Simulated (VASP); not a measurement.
# LiF (P6_3mc) in VASP: G0W0 quasiparticle levels with PBE

Aim: the G0W0 quasiparticle levels of LiF with PBE.

Program: VASP 6.6.1. These are calculated values, not measurements. Logs are shortened: lines on timing, memory, paths and dates and some standing lists are left out, and cuts for length are marked.

**1. The cell of the first run**

Symmetry: P6_3mc, No. 186, hexagonal system. The conventional cell has a = 3.081 Å, b = 3.081 Å, c = 4.785 Å, α = 90.00°, β = 90.00°, γ = 120.00°. Li (site symmetry 3m) has 4 F at 1.86 to 1.87 Å within 2.5 Å. Within 2.5 Å of F (site symmetry 3m) lie 4 Li at 1.86 to 1.87 Å.

**2. G0W0 quasiparticle levels, PBE**

POSCAR reads:

```
LiF
1.0
    3.0810126435      0.0000000000      0.0000000000
   -1.5405063218      2.6682352187      0.0000000000
    0.0000000000      0.0000000000      4.7853429566
Li F
2 2
Direct
    0.3333333333      0.6666666667     -0.0074305319
    0.6666666667      0.3333333333      0.4925694681
    0.3333333333      0.6666666667      0.3824305319
    0.6666666667      0.3333333333      0.8824305319
```

INCAR.step1 reads:

```
  PREC = Accurate
  ENCUT = 500
  EDIFF = 1E-8
  ISMEAR = 0
  SIGMA = 0.01
  LREAL = False
  LASPH = True
  NELM = 80
  ALGO = Normal
  LWAVE = True
  LCHARG = False
  GGA = PE
```

INCAR.step2 reads:

```
  PREC = Accurate
  ENCUT = 500
  EDIFF = 1E-8
  ISMEAR = 0
  SIGMA = 0.01
  LREAL = False
  LASPH = True
  NELM = 1
  ALGO = Exact
  LWAVE = True
  LCHARG = False
  GGA = PE
  NBANDS = 60
  LOPTICS = True
  ISTART = 1
```

INCAR.step3 reads:

```
  PREC = Accurate
  ENCUT = 500
  EDIFF = 1E-8
  ISMEAR = 0
  SIGMA = 0.01
  LREAL = False
  LASPH = True
  ALGO = EVGW0
  LWAVE = False
  LCHARG = False
  GGA = PE
  NELMGW = 1
  NBANDS = 60
  ENCUTGW = 150.0
  NOMEGA = 48
  PRECFOCK = Fast
  ISTART = 1
  NBANDSGW = 16
```

KPOINTS reads:

```
regular mesh
0
Gamma
  6 6 4
```

Potentials or basis: VASP PAW PBE potentials, release 64 (Li_GW, F_GW).

On the command line:

```bash
$ cat potpaw_PBE.64/Li_GW/POTCAR potpaw_PBE.64/F_GW/POTCAR > POTCAR
$ cp INCAR.step1 INCAR
$ mpirun -np 1 vasp_std > vasp.out
$ cp INCAR.step2 INCAR
$ mpirun -np 1 vasp_std > vasp.out
$ cp INCAR.step3 INCAR
$ mpirun -np 1 vasp_std > vasp.out
```

OUTCAR:

```text
PREC = Accurate
   ENCUT = 500
   EDIFF = 1E-8
   ISMEAR = 0
   LREAL = False
   LASPH = True
   GGA = PE
   NELMGW = 1
   ENCUTGW = 150.0
   PRECFOCK = Fast
   ISTART = 1

 ion  position               nearest neighbor table
   1  0.333  0.667  0.993-   4 1.86   4 1.86   4 1.86   3 1.87   2 2.98   2 2.98   2 2.98   2 2.98
                             2 2.98   2 2.98
   2  0.667  0.333  0.493-   3 1.86   3 1.86   3 1.86   4 1.87   1 2.98   1 2.98   1 2.98   1 2.98
                             1 2.98   1 2.98
   3  0.333  0.667  0.382-   2 1.86   2 1.86   2 1.86   1 1.87
   4  0.667  0.333  0.882-   1 1.86   1 1.86   1 1.86   2 1.87

  LATTYP: Found a hexagonal cell.
 ALAT       =     3.0810126435
 C/A-ratio  =     1.5531721256

  Lattice vectors:

 A1 = (   3.0810126435,   0.0000000000,   0.0000000000)
 A2 = (  -1.5405063218,   2.6682352187,   0.0000000000)
 A3 = (   0.0000000000,   0.0000000000,   4.7853429566)

Analysis of symmetry for initial positions (statically):
=====================================================================
 Subroutine PRICEL returns:
 Original cell was already a primitive cell.

 Routine SETGRP: Setting up the symmetry group for a
 hexagonal supercell.

 Subroutine GETGRP returns: Found 12 space group operations
 (whereof  6 operations were pure point group operations)
 out of a pool of 24 trial point group operations.

The static configuration has the point symmetry C_3v.
 The point group associated with its full space group is C_6v.

Analysis of symmetry for dynamics (positions and initial velocities):
=====================================================================
 Subroutine PRICEL returns:
 Original cell was already a primitive cell.

 Routine SETGRP: Setting up the symmetry group for a
 hexagonal supercell.

 Subroutine GETGRP returns: Found 12 space group operations
 (whereof  6 operations were pure point group operations)
 out of a pool of 24 trial point group operations.

The dynamic configuration has the point symmetry C_3v.
 The point group associated with its full space group is C_6v.

 Subroutine INISYM returns: Found 12 space group operations
 (whereof  6 operations are pure point group operations),
[... 60 lines left out ...]
  0.500000  0.000000  0.000000      3.000000
  0.166667  0.166667  0.000000      6.000000
  0.333333  0.166667  0.000000     12.000000
[... 13 lines left out ...]
  0.333333  0.166667  0.500000     12.000000
  0.333333  0.333333  0.500000      2.000000
   k-points           NKPTS =     21   k-points in BZ     NKDIM =    144   number of bands    NBANDS=     60
   number of dos      NEDOS =    301   number of ions     NIONS =      4
   total plane-waves  NPLWV =  20736
   dimension x,y,z NGX =    24 NGY =   24 NGZ =   36
   dimension x,y,z NGXF=    48 NGYF=   48 NGZF=   72
   ions per type =               2   2
   NGX,Y,Z   is equivalent  to a cutoff of  12.95, 12.95, 12.51 a.u.
   NGXF,Y,Z  is equivalent  to a cutoff of  25.90, 25.90, 25.01 a.u.
 SYSTEM =  unknown system
   PREC   = accura    normal or accurate (medium, high low for compatibility)
   ISTART =      1    job   : 0-new  1-cont  2-samecut
   ICHARG =      0    charge: 1-file 2-atom 10-const
   ISPIN  =      1    spin polarized calculation?
   LNONCOLLINEAR =      F non collinear calculations
   LSORBIT =      F    spin-orbit coupling
   LASPH  =      T    aspherical Exc in radial PAW
   ENCUT  =  500.0 eV  36.75 Ry    6.06 a.u.   5.62  5.62  8.72*2*pi/ulx,y,z
   NELM   =     60;   NELMIN=  2; NELMDL=  0     # of ELM steps
   EDIFF  = 0.1E-07   stopping-criterion for ELM
   LREAL  =      F    real-space projection
   EDIFFG = 0.1E-06   stopping-criterion for IOM
   NSW    =      0    number of steps for IOM
   IBRION =     -1    ionic relax: 0-MD 1-quasi-New 2-CG
   NFREE  =      0    steps in history (QN), initial steepest desc. (CG)
   ISIF   =      0    stress and relaxation
   ISYM   =      3    0-nonsym 1-usesym 2-fastsym
   POTIM  = 0.5000    time-step for ionic-motion
   TEBEG  =    0.0;   TEEND  =   0.0 temperature during run
   PSTRESS=    0.0 pullay stress
   NELECT =      16.0000    total number of electrons
   NUPDOWN=      -1.0000    fix difference up-down
   EMIN   =  10.00;   EMAX   =-10.00  energy-range for DOS
   EFERMI =   0.00;   METHOD = LEGACY
   ISMEAR =     0;   SIGMA  =   0.01  broadening in eV -4-tet -1-fermi 0-gaus
   EFERMI_NEDOS =   21; number of points for ismear=-14 and -15
   IALGO  =     38    algorithm
   IMIX   =      4    mixing-type and parameters
     AMIX     =   0.40;   BMIX     =  1.00
     AMIX_MAG =   1.60;   BMIX_MAG =  1.00
  volume/ion in A,a.u.               =       9.83        66.37
  Fermi-wavevector in a.u.,A,eV,Ry     =   1.212936  2.292117 20.017083  1.471214
  Thomas-Fermi vector in A             =   2.348404
   LORBIT       =      0    0 simple, 1 ext, 2 COOP (PROOUT), +10 PAW based schemes
   GGA     = PE    functional components
   LHFCALC =     T    Hartree Fock is set to
   PRECFOCK=fast      Normal, Fast or Accurate (Low or Medium for compatibility)
   ENCUT4O =  -1.0   cutoff for four orbital integrals eV
   NKREDX  =     1    reduce k-point grid by
   NKREDY  =     1    reduce k-point grid by
   NKREDZ  =     1    reduce k-point grid by
   AEXX    =    1.0000 exact exchange contribution
   HFSCREEN=    0.0000 screening length (either q_TF or 0.3 A-1)
   HFSCREENC=   0.0000 screening length for correlation (either q_TF or 0.3 A-1)
   ENCUTFOCK=  -1.0 apply spherical cutoff to Coloumb kernel
   IVDW    =     0    specifies the selected vdW correction
   LEPSILON=     F    determine dielectric tensor
   LRPA    =     F    only Hartree local field effects (RPA)
   LRPAFORCE           =     F    calculate RPA forces
   ENCUTGW             = 150.0    cutoff for response function in eV
   ENCUTGWSOFT         = 120.0    soft cutoff for Coulomb kernel in GW response function in eV
   ENCUTLF             =  -1.0    cutoff for local field effects
   NELMGW              =     1    number of iterations in solving QP/BSE equation
   NELMHF              =     1    number of iterations in the inner HF iteration
   NKREDLFX            =     1    NKREDLFY  =   1   NKREDLFZ  =   1
 non-spin polarized calculation
 Gauss-broadening in eV      SIGMA  =   0.01
  energy-cutoff  :      500.00
  volume of cell :       39.34
 maximum number of plane-waves:      1019
 NGX is ok and might be reduce to    24
  NGX = 14; NGY = 14; NGZ = 24
   NGX = 11   NGY = 11   NGZ = 17
 maximum number of plane-waves:       174
 NGX is ok and might be reduce to    14

 QP shifts <psi_nk| G(iteration)W_0 |psi_nk>: iteration 1
 for sc-GW calculations column KS-energies equals QP-energies in previous step
 and V_xc(KS)=  KS-energies - (<T + V_ion + V_H > + <T+V_H+V_ion>^1  + <V_x>^1)

 k-point   1 :       0.0000    0.0000    0.0000
  band No.  KS-energies  QP-energies   sigma(KS)   V_xc(KS)     V^pw_x(r,r')   Z            occupation Imag(sigma)

      1     -23.7498     -28.0322     -28.3773     -22.6254     -36.7891       0.7445       2.0000       1.0268
      2     -23.4581     -27.6513     -28.8188     -23.1066     -37.2262       0.7341       2.0000       0.9630
      3      -6.4474      -9.5255     -22.4313     -18.5958     -26.7488       0.8025       2.0000       0.1062
      4      -4.7411      -7.4587     -25.3339     -21.9637     -29.9456       0.8064       2.0000       0.0921
      5      -4.7411      -7.4587     -25.3339     -21.9637     -29.9456       0.8064       2.0000       0.0921
      6      -4.4153      -7.0538     -25.7636     -22.5009     -30.3996       0.8087       2.0000       0.0895
[... 395 lines left out ...]
      2     -23.4887     -27.6734     -28.8103     -23.1037     -37.2237       0.7333       2.0000       0.9688
      3      -5.8285      -8.7782     -23.3823     -19.7211     -27.7686       0.8056       2.0000       0.0995
      4      -5.8285      -8.7782     -23.3823     -19.7211     -27.7686       0.8056       2.0000       0.0995
      5      -5.6001      -8.5457     -23.9334     -20.2698     -28.4167       0.8040       2.0000       0.1000
      6      -5.6001      -8.5457     -23.9334     -20.2698     -28.4167       0.8040       2.0000       0.1000
[... 8 lines left out ...]
     15      17.0329      19.7893      -5.7743      -8.9653      -2.6018       0.8638       0.0000      -0.1168
     16      17.0329      19.7893      -5.7743      -8.9653      -2.6018       0.8638       0.0000      -0.1168
```

Wall time 5 min (1 thread of AMD EPYC 9R45 (Zen 5), shared host); peak memory 0.56 GiB.

What came out:

| Quantity | Value |
| --- | --- |
| Quasiparticle gap | 12.00 eV |
| Least direct quasiparticle gap | 12.00 eV |
| Band gap of the starting levels on the mesh | 7.84 eV |
| Least direct gap of the starting levels on the mesh | 7.84 eV |

Caveat: the k points lie up to 0.39 Å⁻¹ apart; bands, screening cutoff and mesh are small and nothing is extrapolated, so the quasiparticle values aren't converged.
